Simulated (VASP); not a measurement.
A run of VASP 6.6.1 is set up as follows.

Contents of INCAR:

```
ALGO = Normal
EDIFF = 1E-6
ENCUT = 500
GGA = PE
GGA_COMPAT = False
ISIF = 2
ISMEAR = -1
LASPH = True
LCHARG = False
LREAL = False
LWAVE = False
NBANDS = 26
NELM = 120
PREC = Accurate
SIGMA = 0.02
```

KPOINTS

```
k-points
0
Gamma
  8 8 1
```

The input POSCAR:

```
SiGe
1.0
    4.1812584869      0.0000000000      0.0000000000
   -2.0906292435      3.6210760695      0.0000000000
    0.0000000000      0.0000000000      5.5207042643
Ge Si
2 2
Direct
    0.3333333333      0.6666666667      0.2500000000
    0.6666666667      0.3333333333      0.7500000000
    0.6666666667      0.3333333333      0.2500000000
    0.3333333333      0.6666666667      0.7500000000
```

Potentials or basis: VASP PAW PBE potentials, release 64 (Ge_d, Si).

Launch:

```sh
$ cat potpaw_PBE.64/Ge_d/POTCAR potpaw_PBE.64/Si/POTCAR > POTCAR
$ mpirun -np 1 vasp_std > vasp.out
```

**Question.** Predict the pressure.

**Answer.** 0.3 GPa.

**Question.** What does it give for the band gap on the k mesh?

**Answer.** Zero (bands 18 and 19 overlap by 0.92 eV).

Stress tensor (GPa, compression positive):
```
-1.61  0.00  0.00
 0.00 -1.61  0.00
 0.00  0.00  4.14
```

Caveat: the k points lie up to 1.14 Å⁻¹ apart, too coarse for converged energies and pressures of a metal.

Cost: the PBE single point behind this (4 atoms in its input) took 9.8 s of wall time on one MPI rank of Intel Xeon 6975P-C (Granite Rapids). The host was shared with other jobs, which can slow a run.
